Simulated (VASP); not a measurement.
# GaIr4 (Im-3m) in VASP: single point with PBE

Aim: the single point of GaIr4 with PBE.

Program: VASP 6.6.1. These are calculated values, not measurements. Logs are shortened: lines on timing, memory, paths and dates and some standing lists are left out, and cuts for length are marked.

**1. The cell of the first run**

Symmetry: Im-3m, No. 229, cubic system. The conventional cell has a = 5.577 Å, b = 5.577 Å, c = 5.577 Å, α = 90.00°, β = 90.00°, γ = 90.00°. Ga (site symmetry m-3m) has 8 Ir at 2.42 Å within 3.2 Å. Ir (site symmetry -3m) has 2 Ga at 2.42 Å and 6 Ir at 2.79 Å within 3.2 Å.

**2. Single point, PBE**

The input, POSCAR:

```
GaIr4
1.0
   -2.7886506899      2.7886506899      2.7886506899
    2.7886506899     -2.7886506899      2.7886506899
    2.7886506899      2.7886506899     -2.7886506899
Ga Ir
1 4
Direct
    0.0000000000      0.0000000000      0.0000000000
    0.0000000000      0.5000000000      0.0000000000
    0.5000000000      0.5000000000      0.5000000000
    0.0000000000      0.0000000000      0.5000000000
    0.5000000000      0.0000000000      0.0000000000
```

The input, INCAR.step1:

```
SYSTEM = GaIr4
ALGO = Normal
EDIFF = 1E-6
ENCUT = 400
GGA = PE
GGA_COMPAT = .False.
ISIF = 2
ISMEAR = 0
LASPH = .True.
LCHARG = .True.
LMAXMIX = 4
LORBIT = 11
LREAL = .False.
LWAVE = .False.
NBANDS = 32
NEDOS = 2001
NELM = 120
PREC = Accurate
SIGMA = 0.1
```

The input, KPOINTS.step1:

```
k-points
0
Gamma
  10 10 10
  0 0 0
```

The input, INCAR.step2:

```
SYSTEM = GaIr4
ALGO = Normal
EDIFF = 1E-6
ENCUT = 400
GGA = PE
GGA_COMPAT = .False.
ICHARG = 11
ISIF = 2
ISMEAR = -5
LASPH = .True.
LCHARG = .False.
LMAXMIX = 4
LORBIT = 11
LREAL = .False.
LWAVE = .False.
NBANDS = 32
NEDOS = 2001
NELM = 120
PREC = Accurate
SIGMA = 0.1
```

The input, KPOINTS.step2:

```
k-points
0
Gamma
  15 15 15
  0 0 0
```

Potentials or basis: VASP PAW PBE potentials, release 64 (Ga_d, Ir).

Command:

```sh
cat potpaw_PBE.64/Ga_d/POTCAR potpaw_PBE.64/Ir/POTCAR > POTCAR
cp INCAR.step1 INCAR
cp KPOINTS.step1 KPOINTS
mpirun -np 1 vasp_std > vasp.out
cp INCAR.step2 INCAR
cp KPOINTS.step2 KPOINTS
mpirun -np 1 vasp_std > vasp.out
```

OUTCAR:

```text
SYSTEM = GaIr4
   EDIFF = 1E-6
   ENCUT = 400
   GGA = PE
   ICHARG = 11
   ISIF = 2
   ISMEAR = -5
   LASPH = .True.
   LORBIT = 11
   LREAL = .False.
   NELM = 120
   PREC = Accurate

 ion  position               nearest neighbor table
   1  0.000  0.000  0.000-   2 2.42   3 2.42   4 2.42   5 2.42   4 2.42   2 2.42   5 2.42   3 2.42

   2  0.000  0.500  0.000-   1 2.42   1 2.42   4 2.79   5 2.79   3 2.79   4 2.79   3 2.79   5 2.79

   3  0.500  0.500  0.500-   1 2.42   1 2.42   4 2.79   5 2.79   5 2.79   2 2.79   4 2.79   2 2.79

   4  0.000  0.000  0.500-   1 2.42   1 2.42   3 2.79   5 2.79   2 2.79   2 2.79   5 2.79   3 2.79

   5  0.500  0.000  0.000-   1 2.42   1 2.42   3 2.79   4 2.79   3 2.79   2 2.79   4 2.79   2 2.79

  LATTYP: Found a body centered cubic cell.
 ALAT       =     5.5773013798

  Lattice vectors:

 A1 = (  -2.7886506899,   2.7886506899,   2.7886506899)
 A2 = (   2.7886506899,  -2.7886506899,   2.7886506899)
 A3 = (   2.7886506899,   2.7886506899,  -2.7886506899)

Analysis of symmetry for initial positions (statically):
=====================================================================
 Subroutine PRICEL returns:
 Original cell was already a primitive cell.

 Routine SETGRP: Setting up the symmetry group for a
 body centered cubic supercell.

 Subroutine GETGRP returns: Found 48 space group operations
 (whereof 48 operations were pure point group operations)
 out of a pool of 48 trial point group operations.

The static configuration has the point symmetry O_h .

Analysis of symmetry for dynamics (positions and initial velocities):
=====================================================================
 Subroutine PRICEL returns:
 Original cell was already a primitive cell.

 Routine SETGRP: Setting up the symmetry group for a
 body centered cubic supercell.

 Subroutine GETGRP returns: Found 48 space group operations
 (whereof 48 operations were pure point group operations)
 out of a pool of 48 trial point group operations.

The dynamic configuration has the point symmetry O_h .

 Subroutine INISYM returns: Found 48 space group operations
 (whereof 48 operations are pure point group operations),
 and found     1 'primitive' translations

----------------------------------------------------------------------------------------

                                     Primitive cell

  volume of cell :      86.7446

  direct lattice vectors                    reciprocal lattice vectors
    -2.788650690  2.788650690  2.788650690     0.000000000  0.179298182  0.179298182
     2.788650690 -2.788650690  2.788650690     0.179298182  0.000000000  0.179298182
     2.788650690  2.788650690 -2.788650690     0.179298182  0.179298182  0.000000000

  length of vectors
     4.830084679  4.830084679  4.830084679     0.253565921  0.253565921  0.253565921

  position of ions in fractional coordinates (direct lattice)
     0.000000000  0.000000000  0.000000000
     0.000000000  0.500000000  0.000000000
     0.500000000  0.500000000  0.500000000
     0.000000000  0.000000000  0.500000000
     0.500000000  0.000000000  0.000000000

  ion indices of the primitive-cell ions
   primitive index   ion index
                 1           1
                 2           2
                 3           3
                 4           4
                 5           5

----------------------------------------------------------------------------------------

 KPOINTS: k-points

Automatic generation of k-mesh.
 Grid dimensions read from file:
 generate k-points for:   15   15   15

 Generating k-lattice:

  Cartesian coordinates                     Fractional coordinates (reciprocal lattice)
     0.000000000  0.011953212  0.011953212     0.066666667  0.000000000  0.000000000
     0.011953212  0.000000000  0.011953212     0.000000000  0.066666667  0.000000000
     0.011953212  0.011953212  0.000000000     0.000000000  0.000000000  0.066666667

  Length of vectors
     0.016904395  0.016904395  0.016904395

  Shift w.r.t. Gamma in fractional coordinates (k-lattice)
     0.000000000  0.000000000  0.000000000

 TETIRR: Found   3891 inequivalent tetrahedra from    20250

 Subroutine IBZKPT returns following result:
 ===========================================

 Found    120 irreducible k-points:

 Following reciprocal coordinates:
            Coordinates               Weight
  0.000000  0.000000  0.000000      1.000000
  0.066667  0.000000  0.000000     12.000000
  0.133333  0.000000  0.000000     12.000000
  0.200000  0.000000  0.000000     12.000000
  0.266667  0.000000  0.000000     12.000000
  0.333333  0.000000  0.000000     12.000000
[... 16 lines left out ...]
  0.333333  0.200000  0.000000     48.000000
  0.400000  0.200000  0.000000     24.000000
 [... further k-points ...]
   k-points           NKPTS =    120   k-points in BZ     NKDIM =    120   number of bands    NBANDS=     32
   number of dos      NEDOS =   2001   number of ions     NIONS =      5
   total plane-waves  NPLWV =  32768
   dimension x,y,z NGX =    32 NGY =   32 NGZ =   32
   dimension x,y,z NGXF=    64 NGYF=   64 NGZF=   64
   ions per type =               1   4
   NGX,Y,Z   is equivalent  to a cutoff of  11.01, 11.01, 11.01 a.u.
   NGXF,Y,Z  is equivalent  to a cutoff of  22.03, 22.03, 22.03 a.u.
 SYSTEM =  GaIr4
   PREC   = accura    normal or accurate (medium, high low for compatibility)
   ISTART =      0    job   : 0-new  1-cont  2-samecut
   ICHARG =     11    charge: 1-file 2-atom 10-const
   ISPIN  =      1    spin polarized calculation?
   LNONCOLLINEAR =      F non collinear calculations
   LSORBIT =      F    spin-orbit coupling
   LASPH  =      T    aspherical Exc in radial PAW
   ENCUT  =  400.0 eV  29.40 Ry    5.42 a.u.   7.88  7.88  7.88*2*pi/ulx,y,z
   NELM   =    120;   NELMIN=  2; NELMDL=  0     # of ELM steps
   EDIFF  = 0.1E-05   stopping-criterion for ELM
   LREAL  =      F    real-space projection
[... 7 lines left out ...]
   TEBEG  =    0.0;   TEEND  =   0.0 temperature during run
   PSTRESS=    0.0 pullay stress
   NELECT =      49.0000    total number of electrons
   NUPDOWN=      -1.0000    fix difference up-down
   EMIN   =  10.00;   EMAX   =-10.00  energy-range for DOS
   EFERMI =   0.00;   METHOD = LEGACY
   ISMEAR =    -5;   SIGMA  =   0.10  broadening in eV -4-tet -1-fermi 0-gaus
   EFERMI_NEDOS =   21; number of points for ismear=-14 and -15
   IALGO  =     38    algorithm
   IMIX   =      4    mixing-type and parameters
     AMIX     =   0.40;   BMIX     =  1.00
     AMIX_MAG =   1.60;   BMIX_MAG =  1.00
  volume/ion in A,a.u.               =      17.35       117.08
  Fermi-wavevector in a.u.,A,eV,Ry     =   1.353296  2.557358 24.917840  1.831410
  Thomas-Fermi vector in A             =   2.480563
   LORBIT       =     11    0 simple, 1 ext, 2 COOP (PROOUT), +10 PAW based schemes
   GGA     = PE    functional components
   LHFCALC =     F    Hartree Fock is set to
   AEXX    =    0.0000 exact exchange contribution
   IVDW    =     0    specifies the selected vdW correction
   LEPSILON=     F    determine dielectric tensor
   LRPA    =     F    only Hartree local field effects (RPA)
 non-spin polarized calculation
 Fermi weights with tetrahedron method with Bloechl corrections
  energy-cutoff  :      400.00
  volume of cell :       86.74
 maximum number of plane-waves:      1594

 number of electron      48.9999956 magnetization

 Free energy of the ion-electron system (eV)
  ---------------------------------------------------
  ext. energy  EPLUGINS =         0.00000000
  ---------------------------------------------------
  free energy    TOTEN  =       -33.63136816 eV

  energy without entropy =      -33.63136816  energy(sigma->0) =      -33.63136816

 E-fermi :   6.2668     XC(G=0): -12.2989

 val. band max:        6.3040707811   @ k =   0.1333   0.0667   0.0667
 cond. band min:       6.1941958016   @ k =   0.2000   0.2000   0.2000
 fundamental gap:     -0.1098749794
 Fermi energy:         6.2668444441

 k-point     1 :       0.0000    0.0000    0.0000
  band No.  band energies     occupation
      1      -8.1058      2.00000
      2      -8.1058      2.00000
      3      -8.1058      2.00000
      4      -7.9236      2.00000
      5      -7.9236      2.00000
      6      -4.1887      2.00000
[... 24 lines left out ...]
     31      10.3515      0.00000
     32      10.3515      0.00000

 k-point     2 :       0.0667    0.0000    0.0000
  band No.  band energies     occupation
      1      -8.1050      2.00000
      2      -8.1024      2.00000
      3      -8.0991      2.00000
      4      -7.9222      2.00000
      5      -7.9221      2.00000
      6      -4.1400      2.00000
[... 24 lines left out ...]
     31      10.4036      0.00000
     32      10.5430      0.00000

 k-point     3 :       0.1333    0.0000    0.0000
  band No.  band energies     occupation
      1      -8.1027      2.00000
      2      -8.0931      2.00000
      3      -8.0801      2.00000
      4      -7.9183      2.00000
      5      -7.9179      2.00000
      6      -3.9954      2.00000
[... 24 lines left out ...]
     31      10.4972      0.00000
     32      10.9940      0.00000

 k-point     4 :       0.2000    0.0000    0.0000
  band No.  band energies     occupation
      1      -8.0994      2.00000
      2      -8.0796      2.00000
      3      -8.0518      2.00000
      4      -7.9124      2.00000
      5      -7.9118      2.00000
      6      -3.7607      2.00000
[... 24 lines left out ...]
     31      10.5664      0.00000
     32      11.5445      0.00000

 k-point     5 :       0.2667    0.0000    0.0000
  band No.  band energies     occupation
      1      -8.0956      2.00000
      2      -8.0647      2.00000
      3      -8.0187      2.00000
      4      -7.9056      2.00000
      5      -7.9048      2.00000
      6      -3.4479      2.00000
[... 584 lines left out ...]
     31      11.6153      0.00000
     32      13.0266      0.00000

 k-point    22 :       0.2667    0.2000    0.0000
  band No.  band energies     occupation
      1      -8.0743      2.00000
      2      -8.0313      2.00000
      3      -7.9732      2.00000
      4      -7.8924      2.00000
      5      -7.8916      2.00000
      6      -2.6748      2.00000
[... 24 lines left out ...]
     31      12.2289      0.00000
     32      13.4382      0.00000

 k-point    23 :       0.3333    0.2000    0.0000
  band No.  band energies     occupation
      1      -8.0715      2.00000
      2      -8.0191      2.00000
      3      -7.9627      2.00000
      4      -7.8889      2.00000
      5      -7.8884      2.00000
      6      -2.3973      2.00000
[... 24 lines left out ...]
     31      12.6514      0.00000
     32      13.6000      0.00000

 k-point    24 :       0.4000    0.2000    0.0000
  band No.  band energies     occupation
      1      -8.0706      2.00000
      2      -8.0145      2.00000
      3      -7.9591      2.00000
      4      -7.8876      2.00000
      5      -7.8873      2.00000
      6      -2.2828      2.00000
[... 24 lines left out ...]
     31      12.8122      0.00000
     32      13.6447      0.00000

 [... further k-points ...]

------------------------ aborting loop because EDIFF is reached ----------------------------------------

  FORCE on cell =-STRESS in cart. coord.  units (eV):
  Direction    XX          YY          ZZ          XY          YZ          ZX
  --------------------------------------------------------------------------------------
  -------------------------------------------------------------------------------------
  Total        0.2765341      0.2765341      0.2765341      0.0000000      0.0000000      0.0000000
  in kB        5.1076001      5.1076001      5.1076001      0.0000000      0.0000000      0.0000000
  external PRESSURE =       5.1076001 kB  Pullay stress =       0.0000000 kB

 VOLUME and BASIS-vectors are now :
 -----------------------------------------------------------------------------
  energy-cutoff  :      400.00
  volume of cell :       86.74
      direct lattice vectors                 reciprocal lattice vectors
    -2.788650690  2.788650690  2.788650690     0.000000000  0.179298182  0.179298182
     2.788650690 -2.788650690  2.788650690     0.179298182  0.000000000  0.179298182
     2.788650690  2.788650690 -2.788650690     0.179298182  0.179298182  0.000000000

 POSITION                                       TOTAL-FORCE (eV/Angst)
 -----------------------------------------------------------------------------------
      0.00000      0.00000      0.00000        -0.000000      0.000000     -0.000000
      1.39433     -1.39433      1.39433         0.000000      0.000000      0.000000
      1.39433      1.39433      1.39433         0.000000     -0.000000      0.000000
      1.39433      1.39433     -1.39433         0.000000      0.000000     -0.000000
     -1.39433      1.39433      1.39433        -0.000000      0.000000      0.000000
 -----------------------------------------------------------------------------------
    total drift:                                0.000000     -0.000000      0.000000

  FREE ENERGIE OF THE ION-ELECTRON SYSTEM (eV)
  ---------------------------------------------------
  free  energy   TOTEN  =       -33.6313681637 eV

  energy  without entropy=      -33.6313681637  energy(sigma->0) =      -33.63136816

 total charge

# of ion       s       p       d       tot
------------------------------------------
    1        0.936   1.139  10.180  12.255
    2        0.648   0.468   6.998   8.114
    3        0.648   0.468   6.998   8.114
    4        0.648   0.468   6.998   8.114
    5        0.648   0.468   6.998   8.114
--------------------------------------------------
tot          3.526   3.012  38.174  44.712
```

Run time: 2.2 min. Hardware: 1 thread of Intel Xeon (Emerald Rapids), shared host; peak memory 0.31 GiB.

Results:

```yaml
Valence_electrons_inside_the_program's_atomic_spheres: Ga 12.26; Ir 8.11
```

Caveat: spin-orbit coupling is left out, which moves the levels of the heavy elements.
